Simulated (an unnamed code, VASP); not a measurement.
**LiH5 in VASP and in the unnamed code**

```
Li H
1.0
     1.08704   -4.61174    0.00000
     1.08704    4.61174    0.00000
     0.00000    0.00000    3.59969
Li H
1 5
Cartesian
  1.0870 0.0000 1.7998
  1.0870 -2.3190 2.7257
  1.0870 2.3190 0.8740
  1.0870 2.3190 2.7257
  1.0870 -2.3190 0.8740
  0.0000 0.0000 0.0000
```

Alike in both runs: functional PBE; k mesh 16 × 16 × 10; occupations gaussian, width 0.1 eV; no spin polarisation.

The unnamed code relaxed the structure, and its values are those at the end. VASP's run is a single point on that final structure, the one shown.

|  | VASP | unnamed code |
| --- | --- | --- |
| version | VASP 6.6.1 | unnamed code |
| potentials or method | VASP PAW PBE potentials, release 64 (Li_sv, H) | scalar-relativistic, plane waves, PAW |
| plane-wave cutoff (eV) | 750 | 420 |
| valence electrons in the cell | 8 | 8 |

The unnamed code gave:

```
gap on the k mesh at the Fermi level (eV) : none
pressure (GPa)                            : 0.0
```

Question: What did VASP give for the same quantities?

Answer: gap on the k mesh at the Fermi level (eV): none; pressure (GPa): -0.1.

A gap of «none» marks a metal or a gap that the smearing closes.

How long it took:

- unnamed code: 264 s of wall time on 1 thread of an Arm Neoverse V2, started by `dft run input.yaml --threads 1 --pin off --max-ram 2048MiB --backend cpu --events-out ev --progress --plain --runs-dir out`.

Each run was timed once on a host shared with other jobs, which can slow it. The unnamed code's time covers its whole relaxation, of 34 steps. The unnamed code was a development build.
